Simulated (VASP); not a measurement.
# Hg3P2 (P6/mmm) in VASP: relaxation of cell and atoms with PBE

Aim: the relaxation of cell and atoms of Hg3P2 with PBE.

Everything below comes from runs of VASP 6.6.1. Logs are shortened: lines on timing, memory, paths and dates and some standing lists are left out, and cuts for length are marked.

### Step 1. The cell of the first run

Symmetry: P6/mmm, No. 191, hexagonal system. The conventional cell has a = 8.219 Å, b = 8.219 Å, c = 4.888 Å, α = 90.00°, β = 90.00°, γ = 120.00°. Hg (site symmetry mmm) has 2 P at 2.37 Å within 3.1 Å. P (site symmetry -6m2) has 3 Hg at 2.37 Å within 3.1 Å.

The cell was generated, and may not be a known phase.

### Step 2. Relaxation of cell and atoms, PBE

INCAR

```
ALGO = Normal ; EDIFF = 1E-7
EDIFFG = -0.01 ; ENCUT = 550
GGA = PE ; GGA_COMPAT = F
IBRION = 2 ; ISIF = 3
ISMEAR = 0 ; LASPH = T
LCHARG = F ; LREAL = F
LWAVE = F ; NELM = 120
NELMIN = 4 ; NSW = 100
PREC = Accurate ; SIGMA = 0.01
```

KPOINTS

```
k-points
0
Gamma
  6 6 8
```

POSCAR

```
Hg3P2
1.0
    8.2192786285      0.0000000000      0.0000000000
   -4.1096393142      7.1181040930      0.0000000000
    0.0000000000      0.0000000000      4.8879954566
Hg P
3 2
Direct
    0.5000000000      0.0000000000      0.0000000000
    0.0000000000      0.5000000000      0.0000000000
    0.5000000000      0.5000000000      0.0000000000
    0.3333333333      0.6666666667      0.0000000000
    0.6666666667      0.3333333333      0.0000000000
```

Potentials or basis: VASP PAW PBE potentials, release 64 (Hg_sv_GW, P).

Launch:

```bash
$ cat potpaw_PBE.64/Hg_sv_GW/POTCAR potpaw_PBE.64/P/POTCAR > POTCAR
$ mpirun -np 1 vasp_std > vasp.out
```

OUTCAR:

```text
EDIFF = 1E-7
   EDIFFG = -0.01
   ENCUT = 550
   GGA = PE
   IBRION = 2
   ISIF = 3
   ISMEAR = 0
   LASPH = T
   LREAL = F
   NELM = 120
   NELMIN = 4
   NSW = 100
   PREC = Accurate

 ion  position               nearest neighbor table
   1  0.500  0.000  0.000-   4 2.37   5 2.37
   2  0.000  0.500  0.000-   4 2.37   5 2.37
   3  0.500  0.500  0.000-   4 2.37   5 2.37
   4  0.333  0.667  0.000-   1 2.37   2 2.37   3 2.37
   5  0.667  0.333  0.000-   1 2.37   2 2.37   3 2.37

  LATTYP: Found a hexagonal cell.
 ALAT       =     8.2192786285
 C/A-ratio  =     0.5946988389

  Lattice vectors:

 A1 = (   8.2192786285,   0.0000000000,   0.0000000000)
 A2 = (  -4.1096393142,   7.1181040930,   0.0000000000)
 A3 = (   0.0000000000,   0.0000000000,   4.8879954566)

Analysis of symmetry for initial positions (statically):
=====================================================================
 Subroutine PRICEL returns:
 Original cell was already a primitive cell.

 Routine SETGRP: Setting up the symmetry group for a
 hexagonal supercell.

 Subroutine GETGRP returns: Found 24 space group operations
 (whereof 24 operations were pure point group operations)
 out of a pool of 24 trial point group operations.

The static configuration has the point symmetry D_6h.

Analysis of symmetry for dynamics (positions and initial velocities):
=====================================================================
 Subroutine PRICEL returns:
 Original cell was already a primitive cell.

 Routine SETGRP: Setting up the symmetry group for a
 hexagonal supercell.

 Subroutine GETGRP returns: Found 24 space group operations
 (whereof 24 operations were pure point group operations)
 out of a pool of 24 trial point group operations.

The dynamic configuration has the point symmetry D_6h.

 Subroutine INISYM returns: Found 24 space group operations
 (whereof 24 operations are pure point group operations),
 and found     1 'primitive' translations

----------------------------------------------------------------------------------------

                                     Primitive cell

  volume of cell :     285.9755

  direct lattice vectors                    reciprocal lattice vectors
     8.219278628  0.000000000  0.000000000     0.121665178  0.070243423  0.000000000
    -4.109639314  7.118104093  0.000000000     0.000000000  0.140486847  0.000000000
     0.000000000  0.000000000  4.887995457     0.000000000  0.000000000  0.204582842

  length of vectors
     8.219278628  8.219278628  4.887995457     0.140486847  0.140486847  0.204582842

  position of ions in fractional coordinates (direct lattice)
     0.500000000  0.000000000  0.000000000
     0.000000000  0.500000000  0.000000000
     0.500000000  0.500000000  0.000000000
     0.333333333  0.666666667  0.000000000
     0.666666667  0.333333333  0.000000000

  ion indices of the primitive-cell ions
   primitive index   ion index
                 1           1
                 2           2
                 3           3
                 4           4
                 5           5

----------------------------------------------------------------------------------------

 KPOINTS: k-points

Automatic generation of k-mesh.
 Grid dimensions read from file:
 generate k-points for:    6    6    8

 Generating k-lattice:

  Cartesian coordinates                     Fractional coordinates (reciprocal lattice)
     0.020277530  0.011707237  0.000000000     0.166666667  0.000000000  0.000000000
     0.000000000  0.023414474  0.000000000     0.000000000  0.166666667  0.000000000
     0.000000000  0.000000000  0.025572855     0.000000000  0.000000000  0.125000000

  Length of vectors
     0.023414474  0.023414474  0.025572855

  Shift w.r.t. Gamma in fractional coordinates (k-lattice)
     0.000000000  0.000000000  0.000000000

 Subroutine IBZKPT returns following result:
 ===========================================

 Found     35 irreducible k-points:

 Following reciprocal coordinates:
            Coordinates               Weight
  0.000000  0.000000  0.000000      1.000000
  0.166667 -0.000000  0.000000      6.000000
  0.333333 -0.000000  0.000000      6.000000
  0.500000 -0.000000  0.000000      3.000000
  0.166667  0.166667  0.000000      6.000000
  0.333333  0.166667  0.000000     12.000000
[... 16 lines left out ...]
  0.166667 -0.000000  0.375000     12.000000
  0.333333 -0.000000  0.375000     12.000000
 [... further k-points ...]
   k-points           NKPTS =     35   k-points in BZ     NKDIM =     35   number of bands    NBANDS=     42
   number of dos      NEDOS =    301   number of ions     NIONS =      5
   total plane-waves  NPLWV = 163840
   dimension x,y,z NGX =    64 NGY =   64 NGZ =   40
   dimension x,y,z NGXF=   128 NGYF=  128 NGZF=   80
   ions per type =               3   2
   NGX,Y,Z   is equivalent  to a cutoff of  12.94, 12.94, 13.60 a.u.
   NGXF,Y,Z  is equivalent  to a cutoff of  25.89, 25.89, 27.21 a.u.
 SYSTEM =  unknown system
   PREC   = accura    normal or accurate (medium, high low for compatibility)
   ISTART =      0    job   : 0-new  1-cont  2-samecut
   ICHARG =      2    charge: 1-file 2-atom 10-const
   ISPIN  =      1    spin polarized calculation?
   LNONCOLLINEAR =      F non collinear calculations
   LSORBIT =      F    spin-orbit coupling
   LASPH  =      T    aspherical Exc in radial PAW
   ENCUT  =  550.0 eV  40.42 Ry    6.36 a.u.  15.72 15.72  9.35*2*pi/ulx,y,z
   NELM   =    120;   NELMIN=  4; NELMDL= -5     # of ELM steps
   EDIFF  = 0.1E-06   stopping-criterion for ELM
   LREAL  =      F    real-space projection
   EDIFFG = -.1E-01   stopping-criterion for IOM
   NSW    =    100    number of steps for IOM
   IBRION =      2    ionic relax: 0-MD 1-quasi-New 2-CG
   NFREE  =      1    steps in history (QN), initial steepest desc. (CG)
   ISIF   =      3    stress and relaxation
   ISYM   =      2    0-nonsym 1-usesym 2-fastsym
   POTIM  = 0.5000    time-step for ionic-motion
   TEBEG  =    0.0;   TEEND  =   0.0 temperature during run
   PSTRESS=    0.0 pullay stress
   NELECT =      70.0000    total number of electrons
   NUPDOWN=      -1.0000    fix difference up-down
   EMIN   =  10.00;   EMAX   =-10.00  energy-range for DOS
   EFERMI =   0.00;   METHOD = LEGACY
   ISMEAR =     0;   SIGMA  =   0.01  broadening in eV -4-tet -1-fermi 0-gaus
   EFERMI_NEDOS =   21; number of points for ismear=-14 and -15
   IALGO  =     38    algorithm
   IMIX   =      4    mixing-type and parameters
     AMIX     =   0.40;   BMIX     =  1.00
     AMIX_MAG =   1.60;   BMIX_MAG =  1.00
  volume/ion in A,a.u.               =      57.20       385.97
  Fermi-wavevector in a.u.,A,eV,Ry     =   1.024074  1.935219 14.268798  1.048727
  Thomas-Fermi vector in A             =   2.157841
   LORBIT       =      0    0 simple, 1 ext, 2 COOP (PROOUT), +10 PAW based schemes
   GGA     = PE    functional components
   LHFCALC =     F    Hartree Fock is set to
   AEXX    =    0.0000 exact exchange contribution
   IVDW    =     0    specifies the selected vdW correction
   LEPSILON=     F    determine dielectric tensor
   LRPA    =     F    only Hartree local field effects (RPA)
 conjugate gradient relaxation of ions
 non-spin polarized calculation
 Gauss-broadening in eV      SIGMA  =   0.01
  energy-cutoff  :      550.00
  volume of cell :      285.98
 maximum number of plane-waves:      8431
 NGX is ok and might be reduce to    64

--------------------------------------- Ionic step        1  -------------------------------------------

 number of electron      70.0000021 magnetization

 Free energy of the ion-electron system (eV)
  ---------------------------------------------------
  ext. energy  EPLUGINS =         0.00000000
  ---------------------------------------------------
  free energy    TOTEN  =        -9.36389607 eV

  energy without entropy =       -9.36363123  energy(sigma->0) =       -9.36376365

------------------------ aborting loop because EDIFF is reached ----------------------------------------

  FORCE on cell =-STRESS in cart. coord.  units (eV):
  Direction    XX          YY          ZZ          XY          YZ          ZX
  --------------------------------------------------------------------------------------
  -------------------------------------------------------------------------------------
  Total        0.2747684      0.2747684      0.1148309      0.0000000      0.0000000      0.0000000
  in kB        1.5393894      1.5393894      0.6433401      0.0000000      0.0000000      0.0000000
  external PRESSURE =       1.2407063 kB  Pullay stress =       0.0000000 kB
[... 219 lines left out ...]
  energy  without entropy=       -9.3645251706  energy(sigma->0) =       -9.36464045

--------------------------------------- Ionic step        7  -------------------------------------------

 number of electron      70.0000031 magnetization

 Free energy of the ion-electron system (eV)
  ---------------------------------------------------
  ext. energy  EPLUGINS =         0.00000000
  ---------------------------------------------------
  free energy    TOTEN  =        -9.36498490 eV

  energy without entropy =       -9.36470924  energy(sigma->0) =       -9.36484707

 E-fermi :   0.0114     XC(G=0):  -5.6676

 val. band max:        0.0105155775   @ k =   0.1667  -0.0000   0.1250
 cond. band min:       0.0245019487   @ k =   0.1667  -0.0000   0.1250
 fundamental gap:      0.0139863712
 Fermi energy:         0.0114244418

 k-point     1 :       0.0000    0.0000    0.0000
  band No.  band energies     occupation
      1    -115.8387      2.00000
      2    -115.8387      2.00000
      3    -115.8387      2.00000
      4     -64.3093      2.00000
      5     -64.3085      2.00000
      6     -64.3085      2.00000
[... 1069 lines left out ...]
     41       3.5147      0.00000
     42       3.8503      0.00000

 [... further k-points ...]

------------------------ aborting loop because EDIFF is reached ----------------------------------------

  FORCE on cell =-STRESS in cart. coord.  units (eV):
  Direction    XX          YY          ZZ          XY          YZ          ZX
  --------------------------------------------------------------------------------------
  -------------------------------------------------------------------------------------
  Total        0.0049857      0.0049857      0.0220977      0.0000000      0.0000000     -0.0000000
  in kB        0.0275754      0.0275754      0.1222195      0.0000000      0.0000000     -0.0000000
  external PRESSURE =       0.0591235 kB  Pullay stress =       0.0000000 kB
[... 20 lines left out ...]
  FREE ENERGIE OF THE ION-ELECTRON SYSTEM (eV)
  ---------------------------------------------------
  free  energy   TOTEN  =        -9.3649848961 eV

  energy  without entropy=       -9.3647092415  energy(sigma->0) =       -9.36484707

 reached required accuracy - stopping structural energy minimisation
```

Wall time 55 min (1 thread of AMD EPYC 7R43 (Zen 3), shared host); peak memory 0.71 GiB.

Results:

* Free energy: -9.3650 eV
* Relaxed volume: 57.94 Å³/atom
* Relaxed cell: a = 8.231 Å, b = 8.231 Å, c = 4.937 Å, α = 90.00°, β = 90.00°, γ = 120.00°
* Space group after relaxing (to 0.1 Å): P6/mmm (No. 191)
* Energy gained by relaxing: 0.2 meV/atom
* Ionic steps: 7
* Pressure after relaxing: 0.0 GPa
* Band gap on the k mesh: zero (bands 35 and 36 overlap by 0.07 eV)

Step by step:
```csv
step,energy change (eV),largest force (eV/Å),pressure (GPa),volume (Å³)
1,0.0000,0.0000,0.12,285.98
2,-0.0004,0.0000,-0.05,287.81
3,-0.0005,0.0000,0.01,287.18
4,-0.0005,0.0000,0.01,287.16
5,-0.0006,0.0000,0.01,287.41
6,-0.0009,0.0000,0.01,288.17
7,-0.0011,0.0000,0.01,289.68
```

Final structure:
```
Hg P
1.0
     8.23104    0.00000    0.00000
    -4.11552    7.12829    0.00000
     0.00000    0.00000    4.93715
Hg P
3 2
Direct
  0.50000 0.00000 0.00000
  0.00000 0.50000 0.00000
  0.50000 0.50000 0.00000
  0.33333 0.66667 0.00000
  0.66667 0.33333 0.00000
```

Caveat: spin-orbit coupling is left out, which moves the levels of the heavy elements.
